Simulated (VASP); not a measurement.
# CoSi2 (I4/mmm) in VASP: further runs, part 2 of 2

VASP 6.6.1. Earlier steps stand in the parts before.

### 3 Single point, PBE, collinear spin, ferromagnetic start (equal xx and yy strain of -1 %)

INCAR

```
SYSTEM = CoSi2
PREC = Accurate
ENCUT = 520
EDIFF = 1E-7
ISMEAR = -1
SIGMA = 0.05
LREAL = .False.
LASPH = .True.
NELM = 150
ALGO = Normal
ISIF = 2
LWAVE = .False.
LCHARG = .False.
ISPIN = 2
MAGMOM = 2 0 0
LORBIT = 11
LMAXMIX = 4
GGA = PE
NBANDS = 20
```

KPOINTS

```
regular mesh
0
Gamma
  11 11 11
  0 0 0
```

POSCAR

```
CoSi2
1.0
    0.0000000000      2.6556750000      2.6825000000
    2.6556750000      0.0000000000      2.6825000000
    2.6556750000      2.6556750000      0.0000000000
Co Si
1 2
Direct
    0.0000000000      0.0000000000      0.0000000000
    0.2500000000      0.2500000000      0.2500000000
    0.7500000000      0.7500000000      0.7500000000
```

Potentials or basis: VASP PAW PBE potentials, release 64 (Co, Si).

Started as:

```
cat potpaw_PBE.64/Co/POTCAR potpaw_PBE.64/Si/POTCAR > POTCAR
mpirun -np 1 vasp_std > vasp.out
```

OUTCAR:

```text
SYSTEM = CoSi2
   PREC = Accurate
   ENCUT = 520
   EDIFF = 1E-7
   ISMEAR = -1
   LREAL = .False.
   LASPH = .True.
   NELM = 150
   ISIF = 2
   ISPIN = 2
   LORBIT = 11
   GGA = PE

 ion  position               nearest neighbor table
   1  0.000  0.000  0.000-   3 2.31   3 2.31   3 2.31   2 2.31   2 2.31   2 2.31   3 2.31   2 2.31

   2  0.250  0.250  0.250-   1 2.31   1 2.31   1 2.31   1 2.31   3 2.66   3 2.66   3 2.66   3 2.66
                             3 2.68   3 2.68
   3  0.750  0.750  0.750-   1 2.31   1 2.31   1 2.31   1 2.31   2 2.66   2 2.66   2 2.66   2 2.66
                             2 2.68   2 2.68

  LATTYP: Found a body centered tetragonal cell.
 ALAT       =     3.7556916023
 C/A-ratio  =     1.4284985479

  Lattice vectors:

 A1 = (  -2.6556750000,   0.0000000000,   2.6825000000)
 A2 = (   2.6556750000,   0.0000000000,   2.6825000000)
 A3 = (   0.0000000000,   2.6556750000,  -2.6825000000)

Analysis of symmetry for initial positions (statically):
=====================================================================
 Subroutine PRICEL returns:
 Original cell was already a primitive cell.

 Routine SETGRP: Setting up the symmetry group for a
 body centered tetragonal supercell.

 Subroutine GETGRP returns: Found 16 space group operations
 (whereof 16 operations were pure point group operations)
 out of a pool of 16 trial point group operations.

The static configuration has the point symmetry D_4h.

Analysis of symmetry for dynamics (positions and initial velocities):
=====================================================================
 Subroutine PRICEL returns:
 Original cell was already a primitive cell.

 Routine SETGRP: Setting up the symmetry group for a
 body centered tetragonal supercell.

 Subroutine GETGRP returns: Found 16 space group operations
 (whereof 16 operations were pure point group operations)
 out of a pool of 16 trial point group operations.

The dynamic configuration has the point symmetry D_4h.

Analysis of structural, dynamic, and magnetic symmetry:
=====================================================================
 Subroutine PRICEL returns:
 Original cell was already a primitive cell.

 Routine SETGRP: Setting up the symmetry group for a
 body centered tetragonal supercell.

 Subroutine GETGRP returns: Found 16 space group operations
 (whereof 16 operations were pure point group operations)
 out of a pool of 16 trial point group operations.

The overall configuration has the point symmetry D_4h.

 Subroutine INISYM returns: Found 16 space group operations
 (whereof 16 operations are pure point group operations),
 and found     1 'primitive' translations

----------------------------------------------------------------------------------------

                                     Primitive cell

  volume of cell :      37.8373

  direct lattice vectors                    reciprocal lattice vectors
     0.000000000  2.655675000  2.682500000    -0.188276050  0.188276050  0.186393290
     2.655675000  0.000000000  2.682500000     0.188276050 -0.188276050  0.186393290
     2.655675000  2.655675000  0.000000000     0.188276050  0.188276050 -0.186393290

  length of vectors
[... 79 lines left out ...]
   LNONCOLLINEAR =      F non collinear calculations
   LSORBIT =      F    spin-orbit coupling
   LASPH  =      T    aspherical Exc in radial PAW
   ENCUT  =  520.0 eV  38.22 Ry    6.18 a.u.   7.02  7.02  6.98*2*pi/ulx,y,z
   NELM   =    150;   NELMIN=  2; NELMDL= -5     # of ELM steps
   EDIFF  = 0.1E-06   stopping-criterion for ELM
   LREAL  =      F    real-space projection
   EDIFFG = 0.1E-05   stopping-criterion for IOM
   NSW    =      0    number of steps for IOM
   IBRION =     -1    ionic relax: 0-MD 1-quasi-New 2-CG
   NFREE  =      0    steps in history (QN), initial steepest desc. (CG)
   ISIF   =      2    stress and relaxation
   ISYM   =      2    0-nonsym 1-usesym 2-fastsym
   POTIM  = 0.5000    time-step for ionic-motion
   TEBEG  =    0.0;   TEEND  =   0.0 temperature during run
   PSTRESS=    0.0 pullay stress
   NELECT =      17.0000    total number of electrons
   NUPDOWN=      -1.0000    fix difference up-down
   EMIN   =  10.00;   EMAX   =-10.00  energy-range for DOS
   EFERMI =   0.00;   METHOD = LEGACY
   ISMEAR =    -1;   SIGMA  =   0.05  broadening in eV -4-tet -1-fermi 0-gaus
   EFERMI_NEDOS =   21; number of points for ismear=-14 and -15
   IALGO  =     38    algorithm
   IMIX   =      4    mixing-type and parameters
     AMIX     =   0.40;   BMIX     =  1.00
     AMIX_MAG =   1.60;   BMIX_MAG =  1.00
  volume/ion in A,a.u.               =      12.61        85.11
  Fermi-wavevector in a.u.,A,eV,Ry     =   1.253866  2.369464 21.390822  1.572181
  Thomas-Fermi vector in A             =   2.387699
   LORBIT       =     11    0 simple, 1 ext, 2 COOP (PROOUT), +10 PAW based schemes
   GGA     = PE    functional components
   LHFCALC =     F    Hartree Fock is set to
   AEXX    =    0.0000 exact exchange contribution
   IVDW    =     0    specifies the selected vdW correction
   LEPSILON=     F    determine dielectric tensor
   LRPA    =     F    only Hartree local field effects (RPA)
 spin polarized calculation
  energy-cutoff  :      520.00
  volume of cell :       37.84
 maximum number of plane-waves:      1031
   NGX = 13   NGY = 13   NGZ = 13

 number of electron      17.0000001 magnetization       0.0001761

 number of electron      17.0000001 magnetization      -0.0000070

 Free energy of the ion-electron system (eV)
  ---------------------------------------------------
  ext. energy  EPLUGINS =         0.00000000
  ---------------------------------------------------
  free energy    TOTEN  =       -19.29360560 eV

  energy without entropy =      -19.28563088  energy(sigma->0) =      -19.28961824

 E-fermi :  10.2924     XC(G=0): -11.8160

 val. band max:       10.2784728054   @ k =   0.3636   0.1818   0.0000
 cond. band min:      10.2960094780   @ k =  -0.2727   0.2727   0.0000
 fundamental gap:      0.0175366726
 Fermi energy:        10.2923541377

 spin component 1

 k-point     1 :       0.0000    0.0000    0.0000
  band No.  band energies     occupation
      1      -2.9453      1.00000
      2       6.1353      1.00000
      3       6.1353      1.00000
      4       6.1845      1.00000
      5       8.3148      1.00000
      6       8.3634      1.00000
[... 541 lines left out ...]
     19      24.7306      0.00000
     20      26.5687      0.00000

 [... further k-points ...]

 spin component 2

 k-point     1 :       0.0000    0.0000    0.0000
  band No.  band energies     occupation
      1      -2.9452      1.00000
      2       6.1353      1.00000
      3       6.1353      1.00000
      4       6.1845      1.00000
      5       8.3148      1.00000
      6       8.3634      1.00000
[... 541 lines left out ...]
     19      24.7306      0.00000
     20      26.5687      0.00000

 [... further k-points ...]

------------------------ aborting loop because EDIFF is reached ----------------------------------------

  FORCE on cell =-STRESS in cart. coord.  units (eV):
  Direction    XX          YY          ZZ          XY          YZ          ZX
  --------------------------------------------------------------------------------------
  -------------------------------------------------------------------------------------
  Total        0.7883247      0.7883247      0.5565668      0.0000000      0.0000000     -0.0000000
  in kB       33.3807557     33.3807557     23.5672174      0.0000000      0.0000000     -0.0000000
  external PRESSURE =      30.1095763 kB  Pullay stress =       0.0000000 kB

 VOLUME and BASIS-vectors are now :
 -----------------------------------------------------------------------------
  energy-cutoff  :      520.00
  volume of cell :       37.84
      direct lattice vectors                 reciprocal lattice vectors
     0.000000000  2.655675000  2.682500000    -0.188276050  0.188276050  0.186393290
     2.655675000  0.000000000  2.682500000     0.188276050 -0.188276050  0.186393290
     2.655675000  2.655675000  0.000000000     0.188276050  0.188276050 -0.186393290

 POSITION                                       TOTAL-FORCE (eV/Angst)
 -----------------------------------------------------------------------------------
      0.00000      0.00000      0.00000         0.000000     -0.000000      0.000000
      1.32784      1.32784      1.34125        -0.000000     -0.000000      0.000000
      3.98351      3.98351      4.02375         0.000000      0.000000     -0.000000
 -----------------------------------------------------------------------------------
    total drift:                               -0.000000     -0.000000      0.000000

  FREE ENERGIE OF THE ION-ELECTRON SYSTEM (eV)
  ---------------------------------------------------
  free  energy   TOTEN  =       -19.2936055986 eV

  energy  without entropy=      -19.2856308772  energy(sigma->0) =      -19.28961824

 total charge

# of ion       s       p       d       tot
------------------------------------------
    1        0.548   0.738   7.610   8.896
    2        0.716   0.883   0.000   1.600
    3        0.716   0.883   0.000   1.600
--------------------------------------------------
tot          1.981   2.505   7.610  12.096

 magnetization (x)

# of ion       s       p       d       tot
------------------------------------------
    1       -0.000  -0.000   0.000  -0.000
    2        0.000   0.000   0.000   0.000
    3        0.000   0.000   0.000   0.000
--------------------------------------------------
tot          0.000   0.000   0.000   0.000
```

stdout:

```text
POSCAR found type information on POSCAR CoSi
 POSCAR found :  2 types and       3 ions
 scaLAPACK will be used
 LDA part: xc-table for (Slater+PW92), standard interpolation
 POSCAR, INCAR and KPOINTS ok, starting setup
 FFT: planning ... GRIDC
 FFT: planning ... GRID_SOFT
 FFT: planning ... GRID
 WAVECAR not read
 entering main loop
```

It took 88 s on 1 thread of Intel Xeon 6975P-C (Granite Rapids), shared host; peak memory 0.27 GiB.

Results:

| Quantity | Value |
| --- | --- |
| Free energy | -19.2936 eV |
| Pressure | 3.0 GPa |
| Net moment | 0.00 μB per cell |
| Valence electrons inside the program's atomic spheres | Co 8.90; Si 1.60 |

Stress tensor (GPa, compression positive):
```
3.34 0.00 0.00
0.00 3.34 0.00
0.00 0.00 2.36
```

Caveat: the cell differs from its parent crystal (equal xx and yy strain of -1 %); the cell stands under pressure; the moments typed at the start vanished in this run.
